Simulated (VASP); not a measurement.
# Nd2Y2Cl (I4mm) in VASP: single point with PBE

Aim: the single point of Nd2Y2Cl with PBE.

Everything below comes from runs of VASP 6.6.1. Logs are shortened: lines on timing, memory, paths and dates and some standing lists are left out, and cuts for length are marked.

## (1) The cell of the first run

Symmetry: I4mm, No. 107, tetragonal system. The conventional cell has a = 4.799 Å, b = 4.799 Å, c = 13.411 Å, α = 90.00°, β = 90.00°, γ = 90.00°. Nd (site symmetry 2mm) has 2 Cl at 2.99 Å and 2 Y at 3.29 to 3.41 Å and 4 Nd at 3.39 Å within 3.9 Å. Y (site symmetry 2mm) has 2 Cl at 2.90 Å and 2 Nd at 3.29 to 3.41 Å and 4 Y at 3.39 Å within 3.8 Å. Within 3.8 Å of Cl (site symmetry 4mm) lie 4 Y at 2.90 Å and 4 Nd at 2.99 Å.

The cell was built from a structure type or drawn by symmetry, and may not be a known phase.

## (2) Single point, PBE

INCAR

```
  PREC = Accurate
  ENCUT = 500
  EDIFF = 1E-6
  ISMEAR = 0
  SIGMA = 0.2
  LREAL = False
  LASPH = True
  NELM = 200
  ALGO = Normal
  ISIF = 2
  LWAVE = False
  LCHARG = True
  GGA = PE
  LELF = True
  LVHAR = True
  NBANDS = 34
  GGA_COMPAT = False
  LMAXMIX = 6
```

KPOINTS

```
regular mesh
0
Gamma
  4 4 4
```

POSCAR

```
Nd2Y2Cl
1.0
   -2.3993532336      2.3993532336      6.7055235892
    2.3993532336     -2.3993532336      6.7055235892
    2.3993532336      2.3993532336     -6.7055235892
Nd Y Cl
2 2 1
Direct
    0.9206048800      0.4206048800      0.5000000000
    0.4206048800      0.9206048800      0.5000000000
    0.6751843012      0.1751843012      0.5000000000
    0.1751843012      0.6751843012      0.5000000000
    0.5531298275      0.5531298275      0.0000000000
```

Potentials or basis: VASP PAW PBE potentials, release 64 (Nd_3, Y_sv, Cl), 4f in core.

Run with:

```sh
> cat potpaw_PBE.64/Nd_3/POTCAR potpaw_PBE.64/Y_sv/POTCAR potpaw_PBE.64/Cl/POTCAR > POTCAR
> mpirun -np 1 vasp_std > vasp.out
```

OUTCAR:

```text
PREC = Accurate
   ENCUT = 500
   EDIFF = 1E-6
   ISMEAR = 0
   LREAL = False
   LASPH = True
   NELM = 200
   ISIF = 2
   GGA = PE

 ion  position               nearest neighbor table
   1  0.921  0.421  0.500-   5 2.99   5 2.99   3 3.29   2 3.39   2 3.39   2 3.39   2 3.39   4 3.41

   2  0.421  0.921  0.500-   5 2.99   5 2.99   4 3.29   1 3.39   1 3.39   1 3.39   1 3.39   3 3.41

   3  0.675  0.175  0.500-   5 2.90   5 2.90   1 3.29   4 3.39   4 3.39   4 3.39   4 3.39   2 3.41

   4  0.175  0.675  0.500-   5 2.90   5 2.90   2 3.29   3 3.39   3 3.39   3 3.39   3 3.39   1 3.41

   5  0.553  0.553  0.000-   4 2.90   3 2.90   3 2.90   4 2.90   1 2.99   2 2.99   2 2.99   1 2.99

  LATTYP: Found a body centered tetragonal cell.
 ALAT       =     4.7987064672
 C/A-ratio  =     2.7947213004

  Lattice vectors:

 A1 = (  -2.3993532336,   2.3993532336,   6.7055235892)
 A2 = (   2.3993532336,  -2.3993532336,   6.7055235892)
 A3 = (   2.3993532336,   2.3993532336,  -6.7055235892)

Analysis of symmetry for initial positions (statically):
=====================================================================
 Subroutine PRICEL returns:
 Original cell was already a primitive cell.

 Routine SETGRP: Setting up the symmetry group for a
 body centered tetragonal supercell.

 Subroutine GETGRP returns: Found  8 space group operations
 (whereof  8 operations were pure point group operations)
 out of a pool of 16 trial point group operations.

The static configuration has the point symmetry C_4v.

Analysis of symmetry for dynamics (positions and initial velocities):
=====================================================================
 Subroutine PRICEL returns:
 Original cell was already a primitive cell.

 Routine SETGRP: Setting up the symmetry group for a
 body centered tetragonal supercell.

 Subroutine GETGRP returns: Found  8 space group operations
 (whereof  8 operations were pure point group operations)
 out of a pool of 16 trial point group operations.

The dynamic configuration has the point symmetry C_4v.

 Subroutine INISYM returns: Found  8 space group operations
 (whereof  8 operations are pure point group operations),
 and found     1 'primitive' translations

----------------------------------------------------------------------------------------

                                     Primitive cell

  volume of cell :     154.4120

  direct lattice vectors                    reciprocal lattice vectors
    -2.399353234  2.399353234  6.705523589     0.000000000  0.208389491  0.074565393
     2.399353234 -2.399353234  6.705523589     0.208389491  0.000000000  0.074565393
     2.399353234  2.399353234 -6.705523589     0.208389491  0.208389491  0.000000000

  length of vectors
     7.515173883  7.515173883  7.515173883     0.221328213  0.221328213  0.294707245

  position of ions in fractional coordinates (direct lattice)
     0.920604880  0.420604880  0.500000000
     0.420604880  0.920604880  0.500000000
     0.675184301  0.175184301  0.500000000
     0.175184301  0.675184301  0.500000000
     0.553129828  0.553129828  0.000000000

  ion indices of the primitive-cell ions
   primitive index   ion index
                 1           1
                 2           2
                 3           3
                 4           4
                 5           5

----------------------------------------------------------------------------------------

 KPOINTS: regular mesh

Automatic generation of k-mesh.
 Grid dimensions read from file:
 generate k-points for:    4    4    4

 Generating k-lattice:

  Cartesian coordinates                     Fractional coordinates (reciprocal lattice)
     0.000000000  0.052097373  0.018641348     0.250000000  0.000000000  0.000000000
     0.052097373  0.000000000  0.018641348     0.000000000  0.250000000  0.000000000
     0.052097373  0.052097373  0.000000000     0.000000000  0.000000000  0.250000000

  Length of vectors
     0.055332053  0.055332053  0.073676811

  Shift w.r.t. Gamma in fractional coordinates (k-lattice)
     0.000000000  0.000000000  0.000000000

 Subroutine IBZKPT returns following result:
 ===========================================

 Found     13 irreducible k-points:

 Following reciprocal coordinates:
            Coordinates               Weight
  0.000000  0.000000  0.000000      1.000000
  0.250000  0.000000  0.000000      8.000000
  0.500000  0.000000  0.000000      4.000000
  0.250000  0.250000  0.000000      8.000000
  0.500000  0.250000  0.000000     16.000000
 -0.250000  0.250000  0.000000      4.000000
  0.500000  0.500000  0.000000      2.000000
  0.250000  0.250000  0.250000      2.000000
 -0.250000  0.250000  0.250000      4.000000
  0.500000  0.500000  0.250000      4.000000
 -0.250000  0.500000  0.250000      8.000000
 -0.250000 -0.250000  0.250000      2.000000
  0.500000  0.500000  0.500000      1.000000
   k-points           NKPTS =     13   k-points in BZ     NKDIM =     13   number of bands    NBANDS=     34
   number of dos      NEDOS =    301   number of ions     NIONS =      5
   total plane-waves  NPLWV = 175616
   dimension x,y,z NGX =    56 NGY =   56 NGZ =   56
   dimension x,y,z NGXF=   112 NGYF=  112 NGZF=  112
   ions per type =               2   2   1
   NGX,Y,Z   is equivalent  to a cutoff of  12.39, 12.39, 12.39 a.u.
   NGXF,Y,Z  is equivalent  to a cutoff of  24.78, 24.78, 24.78 a.u.
 SYSTEM =  unknown system
   PREC   = accura    normal or accurate (medium, high low for compatibility)
   ISTART =      0    job   : 0-new  1-cont  2-samecut
   ICHARG =      2    charge: 1-file 2-atom 10-const
   ISPIN  =      1    spin polarized calculation?
   LNONCOLLINEAR =      F non collinear calculations
   LSORBIT =      F    spin-orbit coupling
   LASPH  =      T    aspherical Exc in radial PAW
   ENCUT  =  500.0 eV  36.75 Ry    6.06 a.u.  13.70 13.70 13.70*2*pi/ulx,y,z
   NELM   =    200;   NELMIN=  2; NELMDL= -5     # of ELM steps
   EDIFF  = 0.1E-05   stopping-criterion for ELM
   LREAL  =      F    real-space projection
   EDIFFG = 0.1E-04   stopping-criterion for IOM
   NSW    =      0    number of steps for IOM
   IBRION =     -1    ionic relax: 0-MD 1-quasi-New 2-CG
   NFREE  =      0    steps in history (QN), initial steepest desc. (CG)
   ISIF   =      2    stress and relaxation
   ISYM   =      2    0-nonsym 1-usesym 2-fastsym
   POTIM  = 0.5000    time-step for ionic-motion
   TEBEG  =    0.0;   TEEND  =   0.0 temperature during run
   PSTRESS=    0.0 pullay stress
   NELECT =      51.0000    total number of electrons
   NUPDOWN=      -1.0000    fix difference up-down
   EMIN   =  10.00;   EMAX   =-10.00  energy-range for DOS
   EFERMI =   0.00;   METHOD = LEGACY
   ISMEAR =     0;   SIGMA  =   0.20  broadening in eV -4-tet -1-fermi 0-gaus
   EFERMI_NEDOS =   21; number of points for ismear=-14 and -15
   IALGO  =     38    algorithm
   IMIX   =      4    mixing-type and parameters
     AMIX     =   0.40;   BMIX     =  1.00
     AMIX_MAG =   1.60;   BMIX_MAG =  1.00
  volume/ion in A,a.u.               =      30.88       208.40
  Fermi-wavevector in a.u.,A,eV,Ry     =   1.131630  2.138471 17.423443  1.280587
  Thomas-Fermi vector in A             =   2.268330
   LORBIT       =      0    0 simple, 1 ext, 2 COOP (PROOUT), +10 PAW based schemes
   GGA     = PE    functional components
   LHFCALC =     F    Hartree Fock is set to
   AEXX    =    0.0000 exact exchange contribution
   IVDW    =     0    specifies the selected vdW correction
   LEPSILON=     F    determine dielectric tensor
   LRPA    =     F    only Hartree local field effects (RPA)
 non-spin polarized calculation
 Gauss-broadening in eV      SIGMA  =   0.20
  energy-cutoff  :      500.00
  volume of cell :      154.41
 maximum number of plane-waves:      3969
 NGX is ok and might be reduce to    56
   NGX = 27   NGY = 27   NGZ = 27

 number of electron      51.0000001 magnetization

 Free energy of the ion-electron system (eV)
  ---------------------------------------------------
  ext. energy  EPLUGINS =         0.00000000
  ---------------------------------------------------
  free energy    TOTEN  =       -23.99237647 eV

  energy without entropy =      -23.84297836  energy(sigma->0) =      -23.91767741

 E-fermi :   3.8596     XC(G=0):  -9.5407

 val. band max:        3.8295252868   @ k =   0.5000   0.5000   0.2500
 cond. band min:       3.9321464673   @ k =  -0.2500   0.5000   0.2500
 fundamental gap:      0.1026211805
 Fermi energy:         3.8595582692

 k-point     1 :       0.0000    0.0000    0.0000
  band No.  band energies     occupation
      1     -39.2179      2.00000
      2     -39.1328      2.00000
      3     -34.3369      2.00000
      4     -34.1335      2.00000
      5     -19.4282      2.00000
      6     -19.4282      2.00000
[... 26 lines left out ...]
     33       5.8515      0.00000
     34       6.1116      0.00000

 k-point     2 :       0.2500    0.0000    0.0000
  band No.  band energies     occupation
      1     -39.2053      2.00000
      2     -39.1452      2.00000
      3     -34.3070      2.00000
      4     -34.1632      2.00000
      5     -19.3967      2.00000
      6     -19.3712      2.00000
[... 26 lines left out ...]
     33       6.0057      0.00000
     34       6.7886      0.00000

 k-point     3 :       0.5000    0.0000    0.0000
  band No.  band energies     occupation
      1     -39.1752      2.00000
      2     -39.1750      2.00000
      3     -34.2354      2.00000
      4     -34.2347      2.00000
      5     -19.3405      2.00000
      6     -19.2753      2.00000
[... 26 lines left out ...]
     33       5.7685      0.00000
     34       5.9389      0.00000

 k-point     4 :       0.2500    0.2500    0.0000
  band No.  band energies     occupation
      1     -39.1963      2.00000
      2     -39.1538      2.00000
      3     -34.2856      2.00000
      4     -34.1836      2.00000
      5     -19.5068      2.00000
      6     -19.2785      2.00000
[... 26 lines left out ...]
     33       5.8950      0.00000
     34       6.5374      0.00000

 k-point     5 :       0.5000    0.2500    0.0000
  band No.  band energies     occupation
      1     -39.1749      2.00000
      2     -39.1748      2.00000
      3     -34.2344      2.00000
      4     -34.2339      2.00000
      5     -19.5357      2.00000
      6     -19.3274      2.00000
[... 26 lines left out ...]
     33       6.1571      0.00000
     34       6.2843      0.00000

 k-point     6 :      -0.2500    0.2500    0.0000
  band No.  band energies     occupation
      1     -39.1963      2.00000
      2     -39.1537      2.00000
      3     -34.2853      2.00000
      4     -34.1839      2.00000
      5     -19.5068      2.00000
      6     -19.2954      2.00000
[... 26 lines left out ...]
     33       5.8844      0.00000
     34       6.0067      0.00000

 k-point     7 :       0.5000    0.5000    0.0000
  band No.  band energies     occupation
      1     -39.1747      2.00000
      2     -39.1745      2.00000
      3     -34.2336      2.00000
      4     -34.2329      2.00000
      5     -19.6322      2.00000
      6     -19.4048      2.00000
[... 26 lines left out ...]
     33       6.2412      0.00000
     34       6.4852      0.00000

 k-point     8 :       0.2500    0.2500    0.2500
  band No.  band energies     occupation
      1     -39.1746      2.00000
      2     -39.1746      2.00000
      3     -34.2332      2.00000
      4     -34.2332      2.00000
      5     -19.6322      2.00000
      6     -19.4048      2.00000
[... 26 lines left out ...]
     33       6.2570      0.00000
     34       6.6396      0.00000

 k-point     9 :      -0.2500    0.2500    0.2500
  band No.  band energies     occupation
      1     -39.1752      2.00000
      2     -39.1750      2.00000
      3     -34.2355      2.00000
      4     -34.2346      2.00000
      5     -19.3409      2.00000
      6     -19.2753      2.00000
[... 26 lines left out ...]
     33       5.7282      0.00000
     34       5.8693      0.00000

 k-point    10 :       0.5000    0.5000    0.2500
  band No.  band energies     occupation
      1     -39.1962      2.00000
      2     -39.1539      2.00000
      3     -34.2860      2.00000
      4     -34.1833      2.00000
      5     -19.5069      2.00000
      6     -19.2618      2.00000
[... 26 lines left out ...]
     33       5.8792      0.00000
     34       6.1736      0.00000

 k-point    11 :      -0.2500    0.5000    0.2500
  band No.  band energies     occupation
      1     -39.2052      2.00000
      2     -39.1453      2.00000
      3     -34.3075      2.00000
      4     -34.1628      2.00000
      5     -19.3956      2.00000
      6     -19.3715      2.00000
[... 26 lines left out ...]
     33       6.3355      0.00000
     34       6.4414      0.00000

 k-point    12 :      -0.2500   -0.2500    0.2500
  band No.  band energies     occupation
      1     -39.2178      2.00000
      2     -39.1329      2.00000
      3     -34.3372      2.00000
      4     -34.1332      2.00000
      5     -19.4285      2.00000
      6     -19.4285      2.00000
[... 26 lines left out ...]
     33       5.9616      0.00000
     34       6.8648      0.00000

 k-point    13 :       0.5000    0.5000    0.5000
  band No.  band energies     occupation
      1     -39.2177      2.00000
      2     -39.1330      2.00000
      3     -34.3375      2.00000
      4     -34.1329      2.00000
      5     -19.4288      2.00000
      6     -19.4288      2.00000
[... 26 lines left out ...]
     33       6.3020      0.00000
     34       7.1384      0.00000

------------------------ aborting loop because EDIFF is reached ----------------------------------------

  FORCE on cell =-STRESS in cart. coord.  units (eV):
  Direction    XX          YY          ZZ          XY          YZ          ZX
  --------------------------------------------------------------------------------------
  -------------------------------------------------------------------------------------
  Total        0.0926733      0.0926733      0.7246627      0.0000000      0.0000000      0.0000000
  in kB        0.9615776      0.9615776      7.5190925      0.0000000      0.0000000      0.0000000
  external PRESSURE =       3.1474159 kB  Pullay stress =       0.0000000 kB

 VOLUME and BASIS-vectors are now :
 -----------------------------------------------------------------------------
  energy-cutoff  :      500.00
  volume of cell :      154.41
      direct lattice vectors                 reciprocal lattice vectors
    -2.399353234  2.399353234  6.705523589     0.000000000  0.208389491  0.074565393
     2.399353234 -2.399353234  6.705523589     0.208389491  0.000000000  0.074565393
     2.399353234  2.399353234 -6.705523589     0.208389491  0.208389491  0.000000000

 POSITION                                       TOTAL-FORCE (eV/Angst)
 -----------------------------------------------------------------------------------
      0.00000      2.39935      5.64075         0.000000      0.000000      0.005686
      2.39935      0.00000      5.64075         0.000000      0.000000      0.005686
      0.00000      2.39935      2.34940         0.000000      0.000000      0.002658
      2.39935      0.00000      2.34940        -0.000000     -0.000000      0.002658
      0.00000      0.00000      7.41805        -0.000000     -0.000000     -0.016687
 -----------------------------------------------------------------------------------
    total drift:                               -0.000000     -0.000000     -0.000562

  FREE ENERGIE OF THE ION-ELECTRON SYSTEM (eV)
  ---------------------------------------------------
  free  energy   TOTEN  =       -23.9923764687 eV

  energy  without entropy=      -23.8429783611  energy(sigma->0) =      -23.91767741
```

It took 91 s on 1 thread of Intel Xeon 6975P-C (Granite Rapids), shared host; peak memory 0.47 GiB.

What came out:

| Property | Result |
| --- | --- |
| Free energy | -23.9924 eV |
| Pressure | 0.3 GPa |
| Largest force | 0.017 eV/Å |
| Band gap on the k mesh | zero (an odd number of electrons rules out a gap without spin polarisation) |

Forces in eV/Å, atoms in the order of the input:
```
Nd   0.000  0.000  0.006
Nd   0.000  0.000  0.006
Y    0.000  0.000  0.003
Y    0.000  0.000  0.003
Cl   0.000  0.000 -0.017
```

Stress tensor (GPa, compression positive):
```
0.10 0.00 0.00
0.00 0.10 0.00
0.00 0.00 0.75
```

Levels at points of the mesh, in eV from the Fermi level:
```tsv
k point	band 24	band 25	band 26	band 27	band 28	band 29
(0.00, 0.00, 0.00)	-1.14	-0.56	-0.15	0.25	0.25	0.83
(0.50, 0.00, 0.00)	-0.33	0.22	0.53	0.69	0.85	0.86
(0.50, 0.50, 0.00)	-0.53	-0.47	-0.36	-0.15	0.11	1.32
(0.50, 0.50, 0.50)	-0.92	-0.47	-0.40	-0.06	0.23	0.23
```

Caveat: spin-orbit coupling is left out, which moves the levels of the heavy elements; the 4f electrons are frozen in the core, so they carry no moment and show no levels; an odd number of electrons without spin polarisation forces a metal; a magnetic or distorted state may lie lower; the run has no spin polarisation.
